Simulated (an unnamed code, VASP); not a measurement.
# Two plane-wave programs on Si

```
Si
1.0
     2.63919    0.00000    0.00000
    -1.31960    2.28561    0.00000
     0.00000    0.00000    4.48486
Si
2
Direct
  0.33333 0.66667 0.25000
  0.66667 0.33333 0.75000
```

Change from the starting cell: strain +0.000 along x and y, -0.015 along z, atoms carried along.

Alike in both runs: task single point; functional r2SCAN; k mesh 24 × 24 × 14; occupations gaussian, width 0.15 eV; no spin polarisation.

|  | VASP | unnamed code |
| --- | --- | --- |
| version | VASP 6.6.1 | unnamed code |
| potentials or method | VASP PAW PBE potentials, release 64 (Si) | scalar-relativistic, plane waves, PAW |
| plane-wave cutoff (eV) | 520 | 500 |
| valence electrons in the cell | 8 | 8 |

|  | VASP | unnamed code | unnamed code less VASP |
| --- | --- | --- | --- |
| gap on the k mesh at the Fermi level (eV) | none | none | - |
| pressure (GPa) | 1.2 | 1.2 | -0.06 |
| traceless stress, the component that is largest in VASP (GPa) | 0.68 | 0.65 | -0.028 |

VASP's potentials were made for PBE, not for r2SCAN. A gap of «none» marks a metal or a gap that the smearing closes.

Cost of the runs:

- unnamed code: 2.1 s of wall time on 2 threads of an AMD EPYC 9R45 (Zen 5), started by `dft run input.yaml --threads 2 --pin off --max-ram 5120MiB --backend cpu --events-out ev --progress --plain --runs-dir out`.

Each run was timed once on a shared host, so it is rough. A time includes anything else that the run computed. The unnamed code was a development build. These times show the scale of the cost.
